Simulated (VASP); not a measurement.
A run of VASP 6.6.1 is set up as follows.

The input INCAR:

```
SYSTEM = O
  ALGO = Normal
  EDIFF = 1E-6
  ENCUT = 520
  GGA = PE
  ISIF = 2
  ISMEAR = -1
  ISPIN = 2
  LASPH = .TRUE.
  LCHARG = .FALSE.
  LORBIT = 11
  LREAL = .FALSE.
  LWAVE = .FALSE.
  MAGMOM = 1 1
  NBANDS = 17
  NELM = 150
  PREC = Accurate
  SIGMA = 0.05
```

Contents of KPOINTS:

```
k-points
0
G
  10 10 8
  0 0 0
```

POSCAR

```
O
1.0
    2.8981554719     -1.6896735049      0.0000000000
    2.8981554719      1.6896735049      0.0000000000
   -2.4337523388      0.0000000000      3.7068485185
O
2
Direct
    0.0254538300      0.0254538300      0.1555740200
    0.9745461700      0.9745461700      0.8444259800
```

Potentials or basis: VASP PAW PBE potentials, release 64 (O).

Command:

```bash
$ cat potpaw_PBE.64/O/POTCAR > POTCAR
$ mpirun -np 1 vasp_std > vasp.out
```

Task: What does it give for the site moments?

Result: O +0.81 μB.

Task: What does it give for the pressure?

Result: -0.5 GPa.

Task: What does it give for the largest force?

Result: 0.692 eV/Å.

Stress tensor (GPa, compression positive):
```
 0.31  0.00  1.37
 0.00  0.86  0.00
 1.37  0.00 -2.75
```

Caveat: the standard files for N, O and F lose accuracy on very short bonds; this functional lacks dispersion, which holds the molecules together, so the pressure and a relaxed volume are unreliable.

Timing: the PBE single point behind this (2 atoms in its input) took 3.8 min on one MPI rank of Intel Xeon Platinum 8488C (Sapphire Rapids). The host was shared, so the time is rough.
